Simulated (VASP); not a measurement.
# AgBr (I4/mmm) in VASP: further runs

Runs on AgBr. Level: PBE. Tasks: electric field gradients.

Everything below comes from runs of VASP 6.6.1. Logs are shortened: lines on timing, memory, paths and dates and some standing lists are left out, and cuts for length are marked.

## Step 1: The cell of the first run

The structure is tetragonal, space group I4/mmm (No. 139). The conventional cell has a = 4.081 Å, b = 4.081 Å, c = 5.830 Å, α = 90.00°, β = 90.00°, γ = 90.00°. Ag (site symmetry 4/mmm) has 6 Br at 2.89 to 2.91 Å within 3.8 Å. Within 3.8 Å of Br (site symmetry 4/mmm) lie 6 Ag at 2.89 to 2.91 Å.

## Step 2: Electric field gradients, PBE (zz strain of +1 %)

Contents of INCAR:

```
SYSTEM = AgBr
PREC = Accurate
ENCUT = 400
EDIFF = 1E-8
ISMEAR = -1
SIGMA = 0.03
LREAL = .FALSE.
LASPH = .TRUE.
NELM = 120
ALGO = Normal
ISIF = 2
LWAVE = .FALSE.
LCHARG = .FALSE.
GGA = PE
LEFG = .TRUE.
NBANDS = 16
GGA_COMPAT = .FALSE.
```

Contents of KPOINTS:

```
Automatic mesh
0
G
  7 7 7
  0 0 0
```

Contents of POSCAR:

```
AgBr
1.0
    0.0000000000      2.8860500000      2.9149105000
    2.8860500000      0.0000000000      2.9149105000
    2.8860500000      2.8860500000      0.0000000000
Ag Br
1 1
Direct
    0.5000000000      0.5000000000      0.5000000000
    0.0000000000      0.0000000000      0.0000000000
```

Potentials or basis: VASP PAW PBE potentials, release 64 (Ag, Br).

On the command line:

```console
$ cat potpaw_PBE.64/Ag/POTCAR potpaw_PBE.64/Br/POTCAR > POTCAR
$ mpirun -np 1 vasp_std > vasp.out
```

OUTCAR:

```text
SYSTEM = AgBr
   PREC = Accurate
   ENCUT = 400
   EDIFF = 1E-8
   ISMEAR = -1
   LREAL = .FALSE.
   LASPH = .TRUE.
   NELM = 120
   ISIF = 2
   GGA = PE

 ion  position               nearest neighbor table
   1  0.500  0.500  0.500-   2 2.89   2 2.89   2 2.89   2 2.89   2 2.91   2 2.91
   2  0.000  0.000  0.000-   1 2.89   1 2.89   1 2.89   1 2.89   1 2.91   1 2.91

  LATTYP: Found a body centered tetragonal cell.
 ALAT       =     4.0814910517
 C/A-ratio  =     1.4283556980

  Lattice vectors:

 A1 = (  -2.8860500000,   0.0000000000,   2.9149105000)
 A2 = (   2.8860500000,   0.0000000000,   2.9149105000)
 A3 = (   0.0000000000,   2.8860500000,  -2.9149105000)

Analysis of symmetry for initial positions (statically):
=====================================================================
 Subroutine PRICEL returns:
 Original cell was already a primitive cell.

 Routine SETGRP: Setting up the symmetry group for a
 body centered tetragonal supercell.

 Subroutine GETGRP returns: Found 16 space group operations
 (whereof 16 operations were pure point group operations)
 out of a pool of 16 trial point group operations.

The static configuration has the point symmetry D_4h.

Analysis of symmetry for dynamics (positions and initial velocities):
=====================================================================
 Subroutine PRICEL returns:
 Original cell was already a primitive cell.

 Routine SETGRP: Setting up the symmetry group for a
 body centered tetragonal supercell.

 Subroutine GETGRP returns: Found 16 space group operations
 (whereof 16 operations were pure point group operations)
 out of a pool of 16 trial point group operations.

The dynamic configuration has the point symmetry D_4h.

 Subroutine INISYM returns: Found 16 space group operations
 (whereof 16 operations are pure point group operations),
 and found     1 'primitive' translations

----------------------------------------------------------------------------------------

                                     Primitive cell

  volume of cell :      48.5582

  direct lattice vectors                    reciprocal lattice vectors
     0.000000000  2.886050000  2.914910500    -0.173247172  0.173247172  0.171531853
[... 125 lines left out ...]
 Free energy of the ion-electron system (eV)
  ---------------------------------------------------
  ext. energy  EPLUGINS =         0.00000000
  ---------------------------------------------------
  free energy    TOTEN  =        -4.99521701 eV

  energy without entropy =       -4.99521688  energy(sigma->0) =       -4.99521695

 E-fermi :   3.6617     XC(G=0):  -9.7255

 val. band max:        3.2593886168   @ k =   0.4286  -0.0000   0.0000
 cond. band min:       3.9779607359   @ k =   0.0000   0.0000   0.0000
 fundamental gap:      0.7185721191
 Fermi energy:         3.6616668216

 k-point     1 :       0.0000    0.0000    0.0000
  band No.  band energies     occupation
      1     -11.6137      2.00000
      2       0.5983      2.00000
      3       0.6096      2.00000
      4       0.6154      2.00000
      5       0.6197      2.00000
      6       0.6197      2.00000
[... 433 lines left out ...]
      3      -0.6139      2.00000
      4      -0.4426      2.00000
      5       0.8311      2.00000
      6       0.9138      2.00000
[... 8 lines left out ...]
     15      16.2280      0.00000
     16      17.6360      0.00000

 [... further k-points ...]

------------------------ aborting loop because EDIFF is reached ----------------------------------------

  FORCE on cell =-STRESS in cart. coord.  units (eV):
  Direction    XX          YY          ZZ          XY          YZ          ZX
  --------------------------------------------------------------------------------------
  -------------------------------------------------------------------------------------
  Total        0.2831131      0.2831131      0.1989572      0.0000000     -0.0000000      0.0000000
  in kB        9.3413054      9.3413054      6.5645867      0.0000000     -0.0000000      0.0000000
  external PRESSURE =       8.4157325 kB  Pullay stress =       0.0000000 kB

 VOLUME and BASIS-vectors are now :
 -----------------------------------------------------------------------------
  energy-cutoff  :      400.00
  volume of cell :       48.56
      direct lattice vectors                 reciprocal lattice vectors
     0.000000000  2.886050000  2.914910500    -0.173247172  0.173247172  0.171531853
     2.886050000  0.000000000  2.914910500     0.173247172 -0.173247172  0.171531853
     2.886050000  2.886050000  0.000000000     0.173247172  0.173247172 -0.171531853

 POSITION                                       TOTAL-FORCE (eV/Angst)
 -----------------------------------------------------------------------------------
      2.88605      2.88605      2.91491        -0.000000     -0.000000     -0.000000
      0.00000      0.00000      0.00000         0.000000      0.000000      0.000000
 -----------------------------------------------------------------------------------
    total drift:                                0.000000      0.000000      0.000000

  FREE ENERGIE OF THE ION-ELECTRON SYSTEM (eV)
  ---------------------------------------------------
  free  energy   TOTEN  =        -4.9952170071 eV

  energy  without entropy=       -4.9952168847  energy(sigma->0) =       -4.99521695

 Electric field gradients (V/A^2)
---------------------------------------------------------------------
 ion       V_xx      V_yy      V_zz      V_xy      V_xz      V_yz
---------------------------------------------------------------------
   1      -2.682    -2.682     5.363    -0.001    -0.001    -0.001
   2       4.960     4.960    -9.921     0.001     0.000     0.000
---------------------------------------------------------------------

 Electric field gradients after diagonalization (V/A^2)
 (convention: |V_zz| > |V_xx| > |V_yy|)
----------------------------------------------------------------------
 ion       V_xx      V_yy      V_zz     asymmetry (V_yy - V_xx)/ V_zz
----------------------------------------------------------------------
   1      -2.683    -2.680     5.363       0.001
   2       4.961     4.960    -9.921       0.000
----------------------------------------------------------------------

           NMR quadrupolar parameters

 Cq : quadrupolar parameter    Cq=e*Q*V_zz/h
 eta: asymmetry parameters     (V_yy - V_xx)/ V_zz
 Q  : nuclear electric quadrupole moment in mb (millibarn)
----------------------------------------------------------------------
 ion       Cq(MHz)       eta       Q (mb)
----------------------------------------------------------------------
   1       0.013       0.001       1.000
   2      -0.024       0.000       1.000
----------------------------------------------------------------------
```

OSZICAR:

```text
N       E                     dE             d eps       ncg     rms          rms(c)
DAV:   1     0.735543029794E+02    0.73554E+02   -0.72654E+03  1296   0.814E+02
DAV:   2    -0.302297800148E+01   -0.76577E+02   -0.71237E+02  1632   0.184E+02
DAV:   3    -0.510653915397E+01   -0.20836E+01   -0.20797E+01  1456   0.308E+01
DAV:   4    -0.511425702423E+01   -0.77179E-02   -0.77174E-02  1760   0.220E+00
DAV:   5    -0.511431874005E+01   -0.61716E-04   -0.61716E-04  1496   0.191E-01    0.557E+00
DAV:   6    -0.499940703077E+01    0.11491E+00   -0.17875E-01  1624   0.594E+00    0.365E+00
DAV:   7    -0.499508619193E+01    0.43208E-02   -0.61358E-02  1432   0.162E+00    0.153E+00
DAV:   8    -0.499515157958E+01   -0.65388E-04   -0.41419E-03  1552   0.632E-01    0.255E-01
DAV:   9    -0.499518613318E+01   -0.34554E-04   -0.48986E-04  1576   0.232E-01    0.349E-02
DAV:  10    -0.499521032763E+01   -0.24194E-04   -0.37498E-05  1688   0.767E-02    0.220E-02
DAV:  11    -0.499521723579E+01   -0.69082E-05   -0.13249E-05  1528   0.284E-02    0.585E-03
DAV:  12    -0.499521705790E+01    0.17789E-06   -0.81656E-07  1520   0.790E-03    0.221E-03
DAV:  13    -0.499521701507E+01    0.42828E-07   -0.13922E-07  1576   0.327E-03    0.306E-04
DAV:  14    -0.499521700706E+01    0.80161E-08   -0.14755E-08  1488   0.940E-04
   1 F= -.49952170E+01 E0= -.49952169E+01  d E =-.122386E-06
```

It took 24 s on 1 thread of Intel Xeon Platinum 8375C at 2.90GHz (Ice Lake), shared host; peak memory 0.16 GiB.

Results:

* Free energy: -4.9952 eV
* Pressure: 0.8 GPa
* Band gap on the k mesh: 0.72 eV (least direct gap 2.49 eV)
* Largest electric field gradient by atom: Ag +5.4; Br -9.9 V/Å²

Stress tensor (GPa, compression positive):
```
0.93 0.00 0.00
0.00 0.93 0.00
0.00 0.00 0.66
```

Electric field gradients, principal values (V/Å²):
| atom | least | middle | greatest (by size) |
| --- | --- | --- | --- |
| 1 Ag | -2.680 | -2.683 | 5.363 |
| 2 Br | 4.960 | 4.961 | -9.921 |

Caveat: the cell differs from its parent crystal (zz strain of +1 %); semilocal functionals underestimate gaps, and a narrow one can read as zero; without QUAD_EFG the Cq values of the log hold for a quadrupole moment of 1 mb, not for the nuclei.

## Step 3: Electric field gradients, PBE (equal xx and yy strain of +2 %)

Contents of INCAR:

```
  ALGO = Normal
  EDIFF = 1E-8
  ENCUT = 400
  GGA = PE
  GGA_COMPAT = False
  ISIF = 2
  ISMEAR = -1
  LASPH = True
  LCHARG = False
  LEFG = True
  LREAL = False
  LWAVE = False
  NBANDS = 16
  NELM = 120
  PREC = Accurate
  SIGMA = 0.03
```

Contents of KPOINTS:

```
k-points
0
Gamma
  7 7 7
```

Contents of POSCAR:

```
AgBr
1.0
    0.0000000000      2.9437710000      2.8860500000
    2.9437710000      0.0000000000      2.8860500000
    2.9437710000      2.9437710000      0.0000000000
Ag Br
1 1
Direct
    0.5000000000      0.5000000000      0.5000000000
    0.0000000000      0.0000000000      0.0000000000
```

Potentials or basis: VASP PAW PBE potentials, release 64 (Ag, Br).

On the command line:

```console
$ cat potpaw_PBE.64/Ag/POTCAR potpaw_PBE.64/Br/POTCAR > POTCAR
$ mpirun -np 1 vasp_std > vasp.out
```

OUTCAR:

```text
EDIFF = 1E-8
   ENCUT = 400
   GGA = PE
   ISIF = 2
   ISMEAR = -1
   LASPH = True
   LREAL = False
   NELM = 120
   PREC = Accurate

 ion  position               nearest neighbor table
   1  0.500  0.500  0.500-   2 2.89   2 2.89   2 2.94   2 2.94   2 2.94   2 2.94
   2  0.000  0.000  0.000-   1 2.89   1 2.89   1 2.94   1 2.94   1 2.94   1 2.94

  LATTYP: Found a body centered tetragonal cell.
 ALAT       =     4.1631208727
 C/A-ratio  =     1.3864838847

  Lattice vectors:

 A1 = (   0.0000000000,  -2.9437710000,  -2.8860500000)
 A2 = (   0.0000000000,   2.9437710000,  -2.8860500000)
 A3 = (   2.9437710000,   0.0000000000,   2.8860500000)
[... 667 lines left out ...]
  free  energy   TOTEN  =        -4.9984224621 eV

  energy  without entropy=       -4.9984223251  energy(sigma->0) =       -4.99842239

 Electric field gradients (V/A^2)
---------------------------------------------------------------------
 ion       V_xx      V_yy      V_zz      V_xy      V_xz      V_yz
---------------------------------------------------------------------
   1       5.078     5.078   -10.155     0.000    -0.000    -0.000
   2     -10.233   -10.233    20.466     0.001     0.001     0.001
---------------------------------------------------------------------

 Electric field gradients after diagonalization (V/A^2)
 (convention: |V_zz| > |V_xx| > |V_yy|)
----------------------------------------------------------------------
 ion       V_xx      V_yy      V_zz     asymmetry (V_yy - V_xx)/ V_zz
----------------------------------------------------------------------
   1       5.078     5.078   -10.155       0.000
   2     -10.233   -10.232    20.466       0.000
----------------------------------------------------------------------

           NMR quadrupolar parameters

 Cq : quadrupolar parameter    Cq=e*Q*V_zz/h
 eta: asymmetry parameters     (V_yy - V_xx)/ V_zz
 Q  : nuclear electric quadrupole moment in mb (millibarn)
----------------------------------------------------------------------
 ion       Cq(MHz)       eta       Q (mb)
----------------------------------------------------------------------
   1      -0.025       0.000       1.000
   2       0.049       0.000       1.000
----------------------------------------------------------------------
```

OSZICAR:

```text
N       E                     dE             d eps       ncg     rms          rms(c)
DAV:   1     0.766689661048E+02    0.76669E+02   -0.72752E+03  1280   0.820E+02
DAV:   2    -0.275220807142E+01   -0.79421E+02   -0.73762E+02  1616   0.185E+02
DAV:   3    -0.511167753335E+01   -0.23595E+01   -0.23552E+01  1528   0.326E+01
DAV:   4    -0.512101176751E+01   -0.93342E-02   -0.93338E-02  1688   0.236E+00
DAV:   5    -0.512109083508E+01   -0.79068E-04   -0.79067E-04  1568   0.210E-01    0.512E+00
DAV:   6    -0.500270100733E+01    0.11839E+00   -0.17964E-01  1584   0.594E+00    0.338E+00
DAV:   7    -0.499825519077E+01    0.44458E-02   -0.63029E-02  1448   0.164E+00    0.146E+00
DAV:   8    -0.499833255731E+01   -0.77367E-04   -0.43444E-03  1528   0.647E-01    0.263E-01
DAV:   9    -0.499838825341E+01   -0.55696E-04   -0.49527E-04  1568   0.243E-01    0.372E-02
DAV:  10    -0.499841590097E+01   -0.27648E-04   -0.44684E-05  1672   0.835E-02    0.232E-02
DAV:  11    -0.499842269676E+01   -0.67958E-05   -0.13784E-05  1536   0.288E-02    0.609E-03
DAV:  12    -0.499842248235E+01    0.21441E-06   -0.94936E-07  1560   0.843E-03    0.236E-03
DAV:  13    -0.499842245928E+01    0.23072E-07   -0.16757E-07  1464   0.318E-03    0.526E-04
DAV:  14    -0.499842244724E+01    0.12045E-07   -0.17727E-08  1536   0.117E-03    0.315E-04
DAV:  15    -0.499842246425E+01   -0.17017E-07   -0.39226E-09  1080   0.555E-04    0.213E-05
DAV:  16    -0.499842246206E+01    0.21935E-08   -0.18467E-10   792   0.107E-04
   1 F= -.49984225E+01 E0= -.49984224E+01  d E =-.136990E-06
```

It took 27 s on 1 thread of Intel Xeon Platinum 8375C at 2.90GHz (Ice Lake), shared host; peak memory 0.16 GiB.

What came out:

```
Free energy                             : -4.9984 eV
Pressure                                : -0.3 GPa
Band gap on the k mesh                  : 0.70 eV (least direct gap 2.40 eV)
Largest electric field gradient by atom : Ag -10.2; Br +20.5 V/Å²
```

Electric field gradients, principal values (V/Å²):
| atom | least | middle | greatest (by size) |
| --- | --- | --- | --- |
| 1 Ag | 5.078 | 5.078 | -10.155 |
| 2 Br | -10.232 | -10.233 | 20.466 |

Caveat: the cell differs from its parent crystal (equal xx and yy strain of +2 %); semilocal functionals underestimate gaps, and a narrow one can read as zero; without QUAD_EFG the Cq values of the log hold for a quadrupole moment of 1 mb, not for the nuclei.
